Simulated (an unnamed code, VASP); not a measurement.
One calculation of CdSe, two programs

```
CELL_PARAMETERS angstrom
4.47095 0.00000 0.00000
-2.23547 3.87195 0.00000
0.00000 0.00000 7.28895
ATOMIC_POSITIONS crystal
Cd 0.33333 0.66667 0.99938
Cd 0.66667 0.33333 0.49938
Se 0.33333 0.66667 0.37562
Se 0.66667 0.33333 0.87562
```

Change from the starting cell: hydrostatic strain +3.0%.

Alike in both runs: task single point; functional r2SCAN; k mesh 12 × 12 × 4; occupations fermi-dirac, width 0.02 eV; non-collinear spin, spin-orbit coupling.

|  | VASP | unnamed code |
| --- | --- | --- |
| version | VASP 6.6.1 | unnamed code |
| potentials or method | VASP PAW PBE potentials, release 64 (Cd, Se) | plane waves, PAW |
| plane-wave cutoff (eV) | 550 | 500 |
| valence electrons in the cell | 36 | 72 |

VASP gave:

| Item | Value |
| --- | --- |
| pressure (GPa) | -3.6 |

**Question.** What did the unnamed code give for the same quantities?

**Answer.** Pressure (GPa): -3.8.

VASP's potentials were made for PBE, not for r2SCAN. With one functional, cell and mesh, what is left measures potentials, basis and numerics. VASP's potentials hold 36 valence electrons a cell and the unnamed code's 72, so a difference there can come from the potentials and not from the codes.

Time and hardware:

|  | VASP | unnamed code |
| --- | --- | --- |
| wall time | not given | 10 s |
| run on | 4 cores (one MPI rank each) | 2 threads |
| processor | Intel Xeon 6975P-C (Granite Rapids) | AMD EPYC 7R13 (Zen 3) |
| GPUs | none | 1 NVIDIA H100 GPU |
| launch command | `mpirun -np 4 vasp_ncl > vasp.out` | not recorded |

Each run was timed once on a host shared with other jobs, which can slow it. A run may also have computed things that aren't shown. The unnamed code was a development build. These times show the scale of the cost.
